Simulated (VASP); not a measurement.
Runs of VASP 6.6.1 on IO (rock salt type). The structure is that of space group Fm-3m (No. 225), or close to it. The cells are those of the table. 

```tsv
level	cell	k mesh	cutoff (eV)	smearing	gap on the mesh (eV)	pressure (GPa)
PBE	a = 3.799 Å, angles 60.0°, 2 atoms	35 × 35 × 35	520	fermi-dirac 0.0612256 eV	none	-1.6
r2SCAN	a = 3.787 Å, angles 60.0°, 2 atoms	11 × 11 × 11	660	fermi-dirac 0.1 eV	none	-2.1
r2SCAN	a = 3.710 Å, angles 60.0°, 2 atoms	11 × 11 × 11	660	fermi-dirac 0.1 eV	none	(a)
PBE	a = 3.774 Å, angles 60.0°, 2 atoms	35 × 35 × 35	520	fermi-dirac 0.0612256 eV	none	-0.2
```

Alike in all rows: task single point; potentials or basis VASP PAW PBE potentials, release 64 (I, O); no spin polarisation.

Problem. Estimate the missing entries.

Solution. (a) 3.2.

Caveats: spin-orbit coupling is left out, which moves the levels of the heavy elements; an odd number of electrons without spin polarisation forces a metal; a magnetic or distorted state may lie lower; the PAW data sets were made with another functional, which shifts forces and pressure a little (at least some runs); the cell stands under pressure (at least some runs).

A k mesh can miss the band edges, and the runs leave out spin-orbit coupling on I.

A gap of «none» marks levels without a gap at the run's occupations.

Wall times with 2 atoms in the input: r2SCAN single point (2 runs), 95 s to 2.6 min each on one MPI rank of Intel Xeon 8481C; PBE single point (2 runs), 14 to 15 min each on one MPI rank of virtual AMD Turin. Launch command: `mpirun -np 1 vasp_std > vasp.out`. This isn't a like-for-like benchmark. The hosts were shared with other jobs.
